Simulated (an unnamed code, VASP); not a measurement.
Pb in VASP and in the unnamed code

```xyz
1
Lattice="0.0000 1.9306 1.9306 1.9306 0.0000 1.9306 1.9306 1.9306 0.0000" Properties=species:S:1:pos:R:3 pbc="T T T"
Pb    0.0000    0.0000    0.0000
```

Alike in both runs: task relaxation of cell and atoms; functional PBE; k mesh 8 × 8 × 8; occupations gaussian, width 0.1 eV; no spin polarisation.

|  | VASP | unnamed code |
| --- | --- | --- |
| version | VASP 6.6.1 | unnamed code |
| potentials or method | VASP PAW PBE potentials, release 64 (Pb_d), cutoff 500 eV | scalar-relativistic, plane waves, PAW |
| valence electrons in the cell | 14 | 14 |

|  | VASP | unnamed code | unnamed code less VASP |
| --- | --- | --- | --- |
| gap on the k mesh at the Fermi level, each at its own relaxed structure (eV) | none | none | - |
| relaxed volume (Å³/atom) | 31.48 | 32.26 | +0.773 |
| relaxed cell length with the largest relative difference (Å) | 3.544 | 3.573 | +0.0288 |

A gap of «none» marks a metal or a gap that the smearing closes.

Neither program's run includes spin-orbit coupling. Noted on VASP's run: the volume moved by over 15 %.

Run times:

|  | VASP | unnamed code |
| --- | --- | --- |
| wall time | not given | 12 s |
| run on | 1 core | 1 thread |
| processor | Intel Xeon 6975P-C (Granite Rapids) | Intel Xeon Platinum 8259CL (Skylake/Cascade Lake) |
| launch command | `mpirun -np 1 vasp_std > vasp.out` | `dft run input.yaml --threads 1 --pin off --max-ram 2560MiB --backend cpu --events-out ev --progress --plain --runs-dir out` |

Each run was timed once on a host shared with other jobs, which can slow it. The unnamed code's time covers its whole relaxation, of 12 steps. The unnamed code was a development build. These times show the scale of the cost.
